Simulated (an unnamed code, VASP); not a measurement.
# One calculation of Zr3Ag, two programs

File INCAR:

```
SYSTEM = Zr3Ag
ALGO = Normal
EDIFF = 1E-8
ENCUT = 520
ISIF = 2
ISMEAR = -1
LASPH = .True.
LCHARG = .False.
LEFG = .True.
LREAL = .False.
LWAVE = .False.
NBANDS = 32
NELM = 80
PREC = Accurate
SIGMA = 0.05
```

Contents of KPOINTS:

```
k-points
0
Gamma
  7 7 8
  0 0 0
```

Contents of POSCAR:

```
Zr3Ag
1.0
    4.5507289829      0.0000000000      0.0000000000
    0.0000000000      4.5507289829      0.0000000000
    0.0000000000      0.0000000000      3.9726687967
Zr Ag
3 1
Direct
    0.5000000000      0.5000000000      0.0000000000
    0.0000000000      0.5000000000      0.5000000000
    0.5000000000      0.0000000000      0.5000000000
    0.0000000000      0.0000000000      0.0000000000
```

Input for the unnamed code:

```yaml
crystal:
  lattice:
    - [4.5507289829, 0.0, 0.0]
    - [0.0, 4.5507289829, 0.0]
    - [0.0, 0.0, 3.9726687967]
  atoms:
    - { symbol: Zr, position: [0.5, 0.5, 0.0] }
    - { symbol: Zr, position: [0.0, 0.5, 0.5] }
    - { symbol: Zr, position: [0.5, 0.0, 0.5] }
    - { symbol: Ag, position: [0.0, 0.0, 0.0] }
kpoints:
  mp_grid: { grid: [7, 7, 8] }
scf:
  occupations: { method: fermi_dirac, width: 0.05 }
hamiltonian:
  xc: lda
  pseudopotentials: { kind: paw }
output:
  forces: true
  stress: true
  eigenvalues: true
  efg: { contact_densities: true }
```

Change from the starting cell: volume scaled by 0.99, PAW files.

Alike in both runs: task electric field gradients; functional LDA; k mesh 7 × 7 × 8; occupations fermi-dirac, width 0.05 eV; no spin polarisation.

```csv
,VASP,unnamed code
version,VASP 6.6.1,unnamed code
potentials or method,"VASP PAW LDA potentials, release 64 (Zr_sv, Ag)","PAW with the unnamed code's default frozen-core files, scalar-relativistic"
plane-wave cutoff (eV),520,420
valence electrons in the cell,47,55
```

|  | VASP | unnamed code | unnamed code less VASP |
| --- | --- | --- | --- |
| pressure (GPa) | -3.9 | -4.0 | -0.14 |
| traceless stress, the component that is largest in VASP (GPa) | 1.67 | 1.69 | +0.020 |
| size of Vzz on the site where it differs most (V/Å²) | 42.4 | 36.1 | -6.26 |

LDA's correlation is that of Perdew and Zunger in VASP and of Perdew and Wang (1992) in the unnamed code. VASP's potentials hold 47 valence electrons a cell and the unnamed code's 55, so a difference there can come from the potentials and not from the codes.

Time and hardware:

|  | unnamed code | VASP |
| --- | --- | --- |
| wall time | 5.9 s | not given |
| run on | 1 thread | 1 core |
| processor | Intel Xeon 6975P-C (Granite Rapids) | Intel Xeon Platinum 8559C (Emerald Rapids) |
| launch command | `dft run input.yaml --threads 1 --pin off --max-ram 4096MiB --backend cpu --events-out ev --progress --plain --runs-dir out` | `mpirun -np 1 vasp_std > vasp.out` |

Each run was timed once on a shared host, so it is rough. A time includes anything else that the run computed. The unnamed code was a development build.
